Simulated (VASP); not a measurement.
# ZnO (P1) in VASP: single point with PBE

Aim: the single point of ZnO with PBE.

Program: VASP 6.6.1. These are calculated values, not measurements. Logs are shortened: lines on timing, memory, paths and dates and some standing lists are left out, and cuts for length are marked.

**1. The cell of the first run**

The typed cell holds 24 atoms: a = 3.164 Å, b = 3.164 Å, c = 31.555 Å, α = 90.00°, β = 90.00°, γ = 120.00°.

**2. Single point, PBE (dynamics (nvt langevin) at 2000 K, volume x 1.12, from the last frame before)**

File INCAR:

```
PREC = Accurate ; ENCUT = 520
EDIFF = 1E-6 ; ISMEAR = -1
SIGMA = 0.1723 ; LREAL = Auto
LASPH = T ; NELM = 60
ALGO = Normal ; ISIF = 2
LWAVE = F ; LCHARG = F
GGA = PE ; NBANDS = 126
```

File KPOINTS:

```
Automatic mesh
0
Gamma
  6 6 1
  0.5 0.5 0
```

File POSCAR:

```
ZnO
1.0
    3.1639036325      0.0000000000      0.0000000000
   -1.5819518163      2.7400209208      0.0000000000
    0.0000000000      0.0000000000     31.5551376817
Zn O
12 12
Direct
    0.7602878318      0.3994049796      0.3367991009
    0.3655948761      0.6321298450      0.6614172694
    0.2191386122      0.5831988318      0.8293391480
    0.6132935492      0.3116932406      0.1713177440
    0.6301076029      0.3842182343      0.9183832849
    0.3761599138      0.7298444274      0.0853419189
    0.3388466112      0.5458680949      0.4185917721
    0.6659089288      0.3074137112      0.5752300999
    0.0660731994      0.0719644140      0.7438308854
    0.0085708325      0.0037948615      0.2461136148
   -0.0002995304     -0.0114615913      0.5000788828
    0.0975112626      0.0522514259      0.0051212580
    0.8552707726      0.5089771357      0.4569752205
    0.2717444477      0.7023982866      0.5418227032
    0.3859413263      0.7493825994      0.9615548918
    0.7101732504      0.2865237247      0.0475732039
    0.8263213671      0.4426893207      0.7079142936
    0.3534893030      0.7329225061      0.2902016176
    0.2832457786      0.5738773701      0.2073573903
    0.5720943879      0.2692537836      0.8033557088
    0.1829554969      0.1849807044      0.6221169179
   -0.0631358900      0.0281381063      0.3761722138
   -0.1524865023     -0.0076087010      0.1335952973
    0.0196730159      0.0158276164      0.8862771978
```

Potentials or basis: VASP PAW PBE potentials, release 64 (Zn, O).

Command:

```bash
cat potpaw_PBE.64/Zn/POTCAR potpaw_PBE.64/O/POTCAR > POTCAR
mpirun -np 1 vasp_std > vasp.out
```

OUTCAR:

```text
PREC = Accurate
   ENCUT = 520
   EDIFF = 1E-6
   ISMEAR = -1
   LREAL = Auto
   LASPH = T
   NELM = 60
   ISIF = 2
   GGA = PE

 ion  position               nearest neighbor table
   1  0.760  0.399  0.337-  22 1.97  22 2.17  18 2.19  18 2.36   7 3.05
   2  0.366  0.632  0.661-  21 1.75  17 2.10  17 2.35  21 2.44   9 3.02
   3  0.219  0.583  0.829-  20 1.95  20 2.00  20 2.05  24 2.39
   4  0.613  0.312  0.171-  23 1.93  19 1.98  19 2.17  23 2.24  19 2.32  23 2.42  10 2.88  10 3.03

   5  0.630  0.384  0.918-  24 1.97  24 2.02  15 2.16  15 2.22  24 2.31  15 2.48
   6  0.376  0.730  0.085-  16 1.94  23 2.00  16 2.21  16 2.45  12 3.02
   7  0.339  0.546  0.419-  13 1.91  22 2.00  13 2.08  22 2.19  11 3.00   1 3.05
   8  0.666  0.307  0.575-  14 1.99  14 1.99  21 2.02  21 2.38  14 2.41  11 2.97  11 2.99  11 3.02

   9  0.066  0.072  0.744-  17 2.03  17 2.08  20 2.34  17 2.37   2 3.02
  10  0.009  0.004  0.246-  19 1.98  18 2.19  18 2.28  19 2.30  19 2.34  18 2.44   4 2.88   4 3.03

  11  1.000  0.989  0.500-  13 1.92  14 2.02  13 2.35  14 2.37  14 2.40   8 2.97   8 2.99   7 3.00
                             8 3.02
  12  0.098  0.052  0.005-  15 2.12  16 2.16  16 2.18  15 2.36  15 2.39  16 2.49   6 3.02
  13  0.855  0.509  0.457-   7 1.91  11 1.92   7 2.08  11 2.35
  14  0.272  0.702  0.542-   8 1.99   8 1.99  11 2.02  11 2.37  11 2.40   8 2.41
  15  0.386  0.749  0.962-  12 2.12   5 2.16   5 2.22  12 2.36  12 2.39   5 2.48
  16  0.710  0.287  0.048-   6 1.94  12 2.16  12 2.18   6 2.21   6 2.45  12 2.49
  17  0.826  0.443  0.708-   9 2.03   9 2.08   2 2.10   2 2.35   9 2.37
  18  0.353  0.733  0.290-  10 2.19   1 2.19  10 2.28   1 2.36  10 2.44
  19  0.283  0.574  0.207-  10 1.98   4 1.98   4 2.17  10 2.30   4 2.32  10 2.34
  20  0.572  0.269  0.803-   3 1.95   3 2.00   3 2.05   9 2.34
  21  0.183  0.185  0.622-   2 1.75   8 2.02   8 2.38   2 2.44
  22  0.937  0.028  0.376-   1 1.97   7 2.00   1 2.17   7 2.19
  23  0.848  0.992  0.134-   4 1.93   6 2.00   4 2.24   4 2.42
  24  0.020  0.016  0.886-   5 1.97   5 2.02   5 2.31   3 2.39

  LATTYP: Found a hexagonal cell.
 ALAT       =     3.1639036325
 C/A-ratio  =     9.9734825541

  Lattice vectors:

 A1 = (   3.1639036325,   0.0000000000,   0.0000000000)
 A2 = (  -1.5819518163,   2.7400209208,   0.0000000000)
 A3 = (   0.0000000000,   0.0000000000,  31.5551376817)

Analysis of symmetry for initial positions (statically):
=====================================================================
 Subroutine PRICEL returns:
 Original cell was already a primitive cell.

 Routine SETGRP: Setting up the symmetry group for a
 hexagonal supercell.

 Subroutine GETGRP returns: Found  1 space group operations
 (whereof  1 operations were pure point group operations)
 out of a pool of 24 trial point group operations.

The static configuration has the point symmetry C_1 .

Analysis of symmetry for dynamics (positions and initial velocities):
=====================================================================
 Subroutine PRICEL returns:
 Original cell was already a primitive cell.

 Routine SETGRP: Setting up the symmetry group for a
 hexagonal supercell.

 Subroutine GETGRP returns: Found  1 space group operations
 (whereof  1 operations were pure point group operations)
 out of a pool of 24 trial point group operations.

The dynamic configuration has the point symmetry C_1 .

 Subroutine INISYM returns: Found  1 space group operations
 (whereof  1 operations are pure point group operations),
 and found     1 'primitive' translations

----------------------------------------------------------------------------------------

                                     Primitive cell

  volume of cell :     273.5566

  direct lattice vectors                    reciprocal lattice vectors
     3.163903632  0.000000000  0.000000000     0.316065252  0.182480359  0.000000000
    -1.581951816  2.740020921  0.000000000     0.000000000  0.364960717  0.000000000
     0.000000000  0.000000000 31.555137682     0.000000000  0.000000000  0.031690561

  length of vectors
     3.163903632  3.163903632 31.555137682     0.364960717  0.364960717  0.031690561

  position of ions in fractional coordinates (direct lattice)
     0.760287832  0.399404980  0.336799101
     0.365594876  0.632129845  0.661417269
     0.219138612  0.583198832  0.829339148
     0.613293549  0.311693241  0.171317744
     0.630107603  0.384218234  0.918383285
     0.376159914  0.729844427  0.085341919
[... 16 lines left out ...]
     0.847513498  0.992391299  0.133595297
     0.019673016  0.015827616  0.886277198

  ion indices of the primitive-cell ions
   primitive index   ion index
                 1           1
                 2           2
                 3           3
                 4           4
                 5           5
                 6           6
[... 16 lines left out ...]
                23          23
                24          24

----------------------------------------------------------------------------------------

 KPOINTS: Automatic mesh

Automatic generation of k-mesh.
 Grid dimensions read from file:
 generate k-points for:    6    6    1

 Generating k-lattice:

  Cartesian coordinates                     Fractional coordinates (reciprocal lattice)
     0.052677542  0.030413393  0.000000000     0.166666667  0.000000000  0.000000000
     0.000000000  0.060826786  0.000000000     0.000000000  0.166666667  0.000000000
     0.000000000  0.000000000  0.031690561     0.000000000  0.000000000  1.000000000

  Length of vectors
     0.060826786  0.060826786  0.031690561

  Shift w.r.t. Gamma in fractional coordinates (k-lattice)
     0.500000000  0.500000000  0.000000000

 Subroutine IBZKPT returns following result:
 ===========================================

 Found     54 irreducible k-points:

 Following reciprocal coordinates:
            Coordinates               Weight
  0.083333  0.083333  0.000000      2.000000
 -0.083333  0.166667  0.000000      2.000000
 -0.166667  0.083333  0.000000      2.000000
  0.250000  0.083333  0.000000      2.000000
 -0.083333  0.333333  0.000000      2.000000
 -0.333333  0.250000  0.000000      2.000000
[... 16 lines left out ...]
 -0.083333 -0.166667  0.000000      2.000000
  0.166667 -0.250000  0.000000      2.000000
 [... further k-points ...]
   k-points           NKPTS =     54   k-points in BZ     NKDIM =     54   number of bands    NBANDS=    126
   number of dos      NEDOS =    301   number of ions     NIONS =     24
   total plane-waves  NPLWV = 138240
   dimension x,y,z NGX =    24 NGY =   24 NGZ =  240
   dimension x,y,z NGXF=    48 NGYF=   48 NGZF=  480
   ions per type =              12  12
   NGX,Y,Z   is equivalent  to a cutoff of  12.61, 12.61, 12.64 a.u.
   NGXF,Y,Z  is equivalent  to a cutoff of  25.22, 25.22, 25.29 a.u.
 SYSTEM =  unknown system
   PREC   = accura    normal or accurate (medium, high low for compatibility)
   ISTART =      0    job   : 0-new  1-cont  2-samecut
   ICHARG =      2    charge: 1-file 2-atom 10-const
   ISPIN  =      1    spin polarized calculation?
   LNONCOLLINEAR =      F non collinear calculations
   LSORBIT =      F    spin-orbit coupling
   LASPH  =      T    aspherical Exc in radial PAW
   ENCUT  =  520.0 eV  38.22 Ry    6.18 a.u.   5.88  5.88 58.67*2*pi/ulx,y,z
   NELM   =     60;   NELMIN=  2; NELMDL= -5     # of ELM steps
   EDIFF  = 0.1E-05   stopping-criterion for ELM
   LREAL  =      T    real-space projection
   EDIFFG = 0.1E-04   stopping-criterion for IOM
   NSW    =      0    number of steps for IOM
   IBRION =     -1    ionic relax: 0-MD 1-quasi-New 2-CG
   NFREE  =      0    steps in history (QN), initial steepest desc. (CG)
   ISIF   =      2    stress and relaxation
   ISYM   =      2    0-nonsym 1-usesym 2-fastsym
   POTIM  = 0.5000    time-step for ionic-motion
   TEBEG  =    0.0;   TEEND  =   0.0 temperature during run
   PSTRESS=    0.0 pullay stress
   NELECT =     216.0000    total number of electrons
   NUPDOWN=      -1.0000    fix difference up-down
   EMIN   =  10.00;   EMAX   =-10.00  energy-range for DOS
   EFERMI =   0.00;   METHOD = LEGACY
   ISMEAR =    -1;   SIGMA  =   0.17  broadening in eV -4-tet -1-fermi 0-gaus
   EFERMI_NEDOS =   21; number of points for ismear=-14 and -15
   IALGO  =     38    algorithm
   IMIX   =      4    mixing-type and parameters
     AMIX     =   0.40;   BMIX     =  1.00
     AMIX_MAG =   1.60;   BMIX_MAG =  1.00
  volume/ion in A,a.u.               =      11.40        76.92
  Fermi-wavevector in a.u.,A,eV,Ry     =   1.513133  2.859406 31.151498  2.289571
  Thomas-Fermi vector in A             =   2.622964
   LORBIT       =      0    0 simple, 1 ext, 2 COOP (PROOUT), +10 PAW based schemes
   GGA     = PE    functional components
   LHFCALC =     F    Hartree Fock is set to
   AEXX    =    0.0000 exact exchange contribution
   IVDW    =     0    specifies the selected vdW correction
   LEPSILON=     F    determine dielectric tensor
   LRPA    =     F    only Hartree local field effects (RPA)
 non-spin polarized calculation
  energy-cutoff  :      520.00
  volume of cell :      273.56
 maximum number of plane-waves:      7402
   NGX = 11   NGY = 11   NGZ =117

 number of electron     216.0000029 magnetization

 Free energy of the ion-electron system (eV)
  ---------------------------------------------------
  ext. energy  EPLUGINS =         0.00000000
  ---------------------------------------------------
  free energy    TOTEN  =       -99.64815870 eV

  energy without entropy =      -99.41827833  energy(sigma->0) =      -99.53321851

 E-fermi :   2.5398     XC(G=0): -11.3999

 val. band max:        2.4270520628   @ k =  -0.0833   0.0833   0.0000
 cond. band min:       2.8844103951   @ k =  -0.1667   0.0833   0.0000
 fundamental gap:      0.4573583323
 Fermi energy:         2.5397535221

 k-point     1 :       0.0833    0.0833    0.0000
  band No.  band energies     occupation
      1     -17.5691      2.00000
      2     -17.0103      2.00000
      3     -16.7454      2.00000
      4     -16.4433      2.00000
      5     -16.0548      2.00000
      6     -15.8328      2.00000
[... 112 lines left out ...]
    119       7.3506      0.00000
[... 2828 lines left out ...]
    119       8.0254      0.00000
    120       8.4808      0.00000

 [... further k-points ...]

 [bands above 120 left out]

------------------------ aborting loop because EDIFF is reached ----------------------------------------

  FORCE on cell =-STRESS in cart. coord.  units (eV):
  Direction    XX          YY          ZZ          XY          YZ          ZX
  --------------------------------------------------------------------------------------
  -------------------------------------------------------------------------------------
  Total       -8.1208473     -2.7874952     -6.0627551      0.2586736      3.9405228     -1.2692150
  in kB      -47.5625055    -16.3259138    -35.5085881      1.5150100     23.0790125     -7.4335895
  external PRESSURE =     -33.1323358 kB  Pullay stress =       0.0000000 kB

 VOLUME and BASIS-vectors are now :
 -----------------------------------------------------------------------------
  energy-cutoff  :      520.00
  volume of cell :      273.56
      direct lattice vectors                 reciprocal lattice vectors
     3.163903632  0.000000000  0.000000000     0.316065252  0.182480359  0.000000000
    -1.581951816  2.740020921  0.000000000     0.000000000  0.364960717  0.000000000
     0.000000000  0.000000000 31.555137682     0.000000000  0.000000000  0.031690561

 POSITION                                       TOTAL-FORCE (eV/Angst)
 -----------------------------------------------------------------------------------
      1.77364      1.09438     10.62774        -0.184706      0.194233     -1.687690
      0.15671      1.73205     20.87111        -0.421508      2.403090      1.831675
     -0.22926      1.59798     26.16991         0.168453      0.313501      1.736518
      1.44732      0.85405      5.40595        -0.177201      0.360341     -0.974507
      1.38579      1.05277     28.97971         0.615264     -0.087501      0.369997
      0.03556      1.99979      2.69298        -0.144973     -0.876180      0.935352
[... 16 lines left out ...]
      1.11154      2.71917      4.21562         0.571167     -0.407763     -0.906266
      0.03720      0.04337     27.96660        -0.420267      0.125889     -1.240050
 -----------------------------------------------------------------------------------
    total drift:                                0.004061      0.007023      0.012890

  FREE ENERGIE OF THE ION-ELECTRON SYSTEM (eV)
  ---------------------------------------------------
  free  energy   TOTEN  =       -99.6481587036 eV

  energy  without entropy=      -99.4182783258  energy(sigma->0) =      -99.53321851
```

It took 73 min on 1 thread of Intel Xeon 6975P-C (Granite Rapids), shared host; peak memory 1.1 GiB.

What came out:

```yaml
Free_energy: -99.6482 eV
Pressure: -3.3 GPa
Largest_force: 3.249 eV/Å
Band_gap_on_the_k_mesh: zero (band 108 reaches 2.34 eV, above the bottom of band 109 at 2.32 eV)
```

Forces on the atoms (eV/Å):
```
Zn  -0.185  0.194 -1.688
Zn  -0.422  2.403  1.832
Zn   0.168  0.314  1.737
Zn  -0.177  0.360 -0.975
Zn   0.615 -0.088  0.370
Zn  -0.145 -0.876  0.935
Zn   0.960  0.411 -1.139
Zn  -0.032  0.184  1.580
Zn   0.540  0.031  0.634
Zn  -0.060 -0.412  1.698
Zn  -0.467  0.787 -0.381
Zn  -0.253  0.066 -1.170
O   -0.605 -0.769  0.793
O    0.498 -0.342 -0.622
O   -0.065  0.023  1.246
O    0.194  0.856 -0.529
O   -0.091  0.300  0.218
O   -0.174  0.413  0.820
O   -0.116  0.110  0.255
O   -0.669 -0.649 -1.729
O    0.359 -2.411 -2.149
O   -0.026 -0.626  0.410
O    0.571 -0.408 -0.906
O   -0.420  0.126 -1.240
```

Levels at points of the mesh, in eV from the Fermi level:
```csv
k point,band 104,band 105,band 106,band 107,band 108,band 109,band 110,band 111,band 112,band 113
"(0.08, 0.08, 0.00)",-0.96,-0.72,-0.52,-0.46,-0.35,-0.17,0.35,1.30,1.74,1.84
```

Caveat: the k points lie up to 0.38 Å⁻¹ apart; forces of over 1 eV/Å act on the atoms, so gaps and moduli don't describe the material at rest.
